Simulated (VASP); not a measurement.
# Y4F3 (P-42m) in VASP: single point with PBE

Aim: the single point of Y4F3 with PBE.

All numbers are computed with VASP 6.6.1; they aren't measurements. Logs are shortened: lines on timing, memory, paths and dates and some standing lists are left out, and cuts for length are marked.

### Step 1. The cell of the first run

The structure is tetragonal, space group P-42m (No. 111). The conventional cell has a = 5.402 Å, b = 5.402 Å, c = 5.336 Å, α = 90.00°, β = 90.00°, γ = 90.00°. Within 3.1 Å of Y (site symmetry m) lie 3 F at 2.31 to 2.36 Å. Within 3.1 Å of F (site symmetry -42m) lie 4 Y at 2.36 Å and 2 F at 2.67 Å. Within 3.1 Å of F (site symmetry -42m) lie 4 Y at 2.35 Å and 2 F at 2.67 Å. F (site symmetry -42m) has 4 Y at 2.31 Å within 3.1 Å.

The cell was generated, and may not be a known phase.

### Step 2. Single point, PBE

The input, INCAR:

```
PREC = Accurate
ENCUT = 600
EDIFF = 1E-6
ISMEAR = 0
SIGMA = 0.2
LREAL = False
LASPH = True
NELM = 120
ALGO = Normal
ISIF = 2
LWAVE = False
LCHARG = False
GGA = PE
NBANDS = 42
GGA_COMPAT = False
```

The input, KPOINTS:

```
regular mesh
0
Gamma
  3 3 3
```

The input, POSCAR:

```
Y4F3
1.0
    5.4016497440      0.0000000000      0.0000000000
    0.0000000000      5.4016497440      0.0000000000
    0.0000000000      0.0000000000      5.3357885456
Y F
4 3
Direct
    0.2539731590      0.2539731590      0.2520035950
    0.7460268410      0.7460268410      0.2520035950
    0.7460268410      0.2539731590      0.7479964050
    0.2539731590      0.7460268410      0.7479964050
    0.0000000000      0.0000000000      0.0000000000
    0.0000000000      0.0000000000      0.5000000000
    0.5000000000      0.5000000000      0.0000000000
```

Potentials or basis: VASP PAW PBE potentials, release 64 (Y_sv, F).

The run is started by

```sh
$ cat potpaw_PBE.64/Y_sv/POTCAR potpaw_PBE.64/F/POTCAR > POTCAR
$ mpirun -np 1 vasp_std > vasp.out
```

OUTCAR:

```text
PREC = Accurate
   ENCUT = 600
   EDIFF = 1E-6
   ISMEAR = 0
   LREAL = False
   LASPH = True
   NELM = 120
   ISIF = 2
   GGA = PE

 ion  position               nearest neighbor table
   1  0.254  0.254  0.252-   7 2.31   6 2.35   5 2.36   4 3.75   3 3.75   2 3.76   3 3.78   4 3.78
                             4 3.81   3 3.81   2 3.82   2 3.82   4 3.84   3 3.84   2 3.88
   2  0.746  0.746  0.252-   7 2.31   6 2.35   5 2.36   4 3.75   3 3.75   1 3.76   3 3.78   4 3.78
                             4 3.81   3 3.81   1 3.82   1 3.82   4 3.84   3 3.84   1 3.88
   3  0.746  0.254  0.748-   7 2.31   6 2.35   5 2.36   2 3.75   1 3.75   4 3.76   1 3.78   2 3.78
                             1 3.81   2 3.81   4 3.82   4 3.82   1 3.84   2 3.84   4 3.88
   4  0.254  0.746  0.748-   7 2.31   6 2.35   5 2.36   2 3.75   1 3.75   3 3.76   1 3.78   2 3.78
                             1 3.81   2 3.81   3 3.82   3 3.82   1 3.84   2 3.84   3 3.88
   5  0.000  0.000  0.000-   1 2.36   2 2.36   3 2.36   4 2.36
   6  0.000  0.000  0.500-   1 2.35   2 2.35   3 2.35   4 2.35
   7  0.500  0.500  0.000-   1 2.31   2 2.31   3 2.31   4 2.31

  LATTYP: Found a simple tetragonal cell.
 ALAT       =     5.4016497440
 C/A-ratio  =     0.9878072068

  Lattice vectors:

 A1 = (   5.4016497440,   0.0000000000,   0.0000000000)
 A2 = (   0.0000000000,   5.4016497440,   0.0000000000)
 A3 = (   0.0000000000,   0.0000000000,   5.3357885456)

Analysis of symmetry for initial positions (statically):
=====================================================================
 Subroutine PRICEL returns:
 Original cell was already a primitive cell.

 Routine SETGRP: Setting up the symmetry group for a
 simple tetragonal supercell.

 Subroutine GETGRP returns: Found  8 space group operations
 (whereof  8 operations were pure point group operations)
 out of a pool of 16 trial point group operations.

The static configuration has the point symmetry D_2d.

Analysis of symmetry for dynamics (positions and initial velocities):
=====================================================================
 Subroutine PRICEL returns:
 Original cell was already a primitive cell.

 Routine SETGRP: Setting up the symmetry group for a
 simple tetragonal supercell.

 Subroutine GETGRP returns: Found  8 space group operations
 (whereof  8 operations were pure point group operations)
 out of a pool of 16 trial point group operations.

The dynamic configuration has the point symmetry D_2d.

 Subroutine INISYM returns: Found  8 space group operations
[... 93 lines left out ...]
   NFREE  =      0    steps in history (QN), initial steepest desc. (CG)
   ISIF   =      2    stress and relaxation
   ISYM   =      2    0-nonsym 1-usesym 2-fastsym
   POTIM  = 0.5000    time-step for ionic-motion
   TEBEG  =    0.0;   TEEND  =   0.0 temperature during run
   PSTRESS=    0.0 pullay stress
   NELECT =      65.0000    total number of electrons
   NUPDOWN=      -1.0000    fix difference up-down
   EMIN   =  10.00;   EMAX   =-10.00  energy-range for DOS
   EFERMI =   0.00;   METHOD = LEGACY
   ISMEAR =     0;   SIGMA  =   0.20  broadening in eV -4-tet -1-fermi 0-gaus
   EFERMI_NEDOS =   21; number of points for ismear=-14 and -15
   IALGO  =     38    algorithm
   IMIX   =      4    mixing-type and parameters
     AMIX     =   0.40;   BMIX     =  1.00
     AMIX_MAG =   1.60;   BMIX_MAG =  1.00
  volume/ion in A,a.u.               =      22.24       150.09
  Fermi-wavevector in a.u.,A,eV,Ry     =   1.223570  2.312212 20.369601  1.497123
  Thomas-Fermi vector in A             =   2.358676
   LORBIT       =      0    0 simple, 1 ext, 2 COOP (PROOUT), +10 PAW based schemes
   GGA     = PE    functional components
   LHFCALC =     F    Hartree Fock is set to
   AEXX    =    0.0000 exact exchange contribution
   IVDW    =     0    specifies the selected vdW correction
   LEPSILON=     F    determine dielectric tensor
   LRPA    =     F    only Hartree local field effects (RPA)
 non-spin polarized calculation
 Gauss-broadening in eV      SIGMA  =   0.20
  energy-cutoff  :      600.00
  volume of cell :      155.69
 maximum number of plane-waves:      5207
 NGX is ok and might be reduce to    48

 number of electron      64.9999985 magnetization

 Free energy of the ion-electron system (eV)
  ---------------------------------------------------
  ext. energy  EPLUGINS =         0.00000000
  ---------------------------------------------------
  free energy    TOTEN  =       -46.51304416 eV

  energy without entropy =      -46.37372099  energy(sigma->0) =      -46.44338257

 E-fermi :   3.7717     XC(G=0):  -9.5473

 val. band max:        3.7691398417   @ k =   0.3333   0.3333   0.0000
 cond. band min:       3.7870335278   @ k =   0.3333   0.3333   0.0000
 fundamental gap:      0.0178936861
 Fermi energy:         3.7717462474

 k-point     1 :       0.0000    0.0000    0.0000
  band No.  band energies     occupation
      1     -39.7197      2.00000
      2     -39.6662      2.00000
      3     -39.6662      2.00000
      4     -39.6646      2.00000
      5     -23.8660      2.00000
      6     -23.2197      2.00000
[... 259 lines left out ...]
     41       6.4626      0.00000
     42       6.5862      0.00000

------------------------ aborting loop because EDIFF is reached ----------------------------------------

  FORCE on cell =-STRESS in cart. coord.  units (eV):
  Direction    XX          YY          ZZ          XY          YZ          ZX
  --------------------------------------------------------------------------------------
  -------------------------------------------------------------------------------------
  Total        0.0991144      0.0991144     -0.0202247      0.0000000      0.0000000      0.0000000
  in kB        1.0199902      1.0199902     -0.2081330      0.0000000      0.0000000      0.0000000
  external PRESSURE =       0.6106158 kB  Pullay stress =       0.0000000 kB

 VOLUME and BASIS-vectors are now :
 -----------------------------------------------------------------------------
  energy-cutoff  :      600.00
  volume of cell :      155.69
      direct lattice vectors                 reciprocal lattice vectors
     5.401649744  0.000000000  0.000000000     0.185128627  0.000000000  0.000000000
     0.000000000  5.401649744  0.000000000     0.000000000  0.185128627  0.000000000
     0.000000000  0.000000000  5.335788546     0.000000000  0.000000000  0.187413724

 POSITION                                       TOTAL-FORCE (eV/Angst)
 -----------------------------------------------------------------------------------
      1.37187      1.37187      1.34464         0.010543      0.010543      0.007643
      4.02978      4.02978      1.34464        -0.010543     -0.010543      0.007643
      4.02978      1.37187      3.99115        -0.010543      0.010543     -0.007643
      1.37187      4.02978      3.99115         0.010543     -0.010543     -0.007643
      0.00000      0.00000      0.00000        -0.000000     -0.000000      0.000000
      0.00000      0.00000      2.66789         0.000000     -0.000000      0.000000
      2.70082      2.70082      0.00000        -0.000000      0.000000      0.000000
 -----------------------------------------------------------------------------------
    total drift:                                0.000000      0.000000     -0.000000

  FREE ENERGIE OF THE ION-ELECTRON SYSTEM (eV)
  ---------------------------------------------------
  free  energy   TOTEN  =       -46.5130441556 eV

  energy  without entropy=      -46.3737209886  energy(sigma->0) =      -46.44338257
```

OSZICAR:

```text
N       E                     dE             d eps       ncg     rms          rms(c)
DAV:   1     0.481084046488E+03    0.48108E+03   -0.34948E+04   504   0.165E+03
DAV:   2    -0.918041213349E+01   -0.49026E+03   -0.47706E+03   630   0.404E+02
DAV:   3    -0.460908127301E+02   -0.36910E+02   -0.36345E+02   694   0.901E+01
DAV:   4    -0.498875759547E+02   -0.37968E+01   -0.37839E+01   848   0.203E+01
DAV:   5    -0.499764431962E+02   -0.88867E-01   -0.88845E-01   662   0.333E+00    0.456E+01
DAV:   6    -0.466480209062E+02    0.33284E+01   -0.14329E+01   552   0.170E+01    0.335E+01
DAV:   7    -0.464944333633E+02    0.15359E+00   -0.24296E+00   720   0.667E+00    0.116E+01
DAV:   8    -0.465182285342E+02   -0.23795E-01   -0.16853E-01   676   0.166E+00    0.128E+00
DAV:   9    -0.465128546715E+02    0.53739E-02   -0.36345E-02   592   0.961E-01    0.450E-01
DAV:  10    -0.465131560523E+02   -0.30138E-03   -0.58908E-03   688   0.415E-01    0.179E-01
DAV:  11    -0.465130297542E+02    0.12630E-03   -0.84677E-04   632   0.152E-01    0.472E-02
DAV:  12    -0.465130448535E+02   -0.15099E-04   -0.70461E-05   638   0.540E-02    0.225E-02
DAV:  13    -0.465130441556E+02    0.69796E-06   -0.80803E-06   664   0.141E-02
   1 F= -.46513044E+02 E0= -.46443383E+02  d E =-.139323E+00
```

stdout:

```text
POSCAR found type information on POSCAR Y F
 POSCAR found :  2 types and       7 ions
 scaLAPACK will be used
 LDA part: xc-table for (Slater+PW92), standard interpolation
 POSCAR, INCAR and KPOINTS ok, starting setup
 FFT: planning ... GRIDC
 FFT: planning ... GRID_SOFT
 FFT: planning ... GRID
 WAVECAR not read
 entering main loop
```

Wall time 56 s (1 thread of Intel Xeon 8481C, shared host); peak memory 0.34 GiB.

Results:

```
Free energy            : -46.5130 eV
Pressure               : 0.1 GPa
Largest force          : 0.017 eV/Å
Band gap on the k mesh : zero (an odd number of electrons rules out a gap without spin polarisation)
```

Forces on the atoms (eV/Å):
```
Y    0.011  0.011  0.008
Y   -0.011 -0.011  0.008
Y   -0.011  0.011 -0.008
Y    0.011 -0.011 -0.008
F    0.000  0.000  0.000
F    0.000  0.000  0.000
F    0.000  0.000  0.000
```

Caveat: the k points lie up to 0.39 Å⁻¹ apart, too coarse for converged energies and pressures of a metal; an odd number of electrons without spin polarisation forces a metal; a magnetic or distorted state may lie lower.
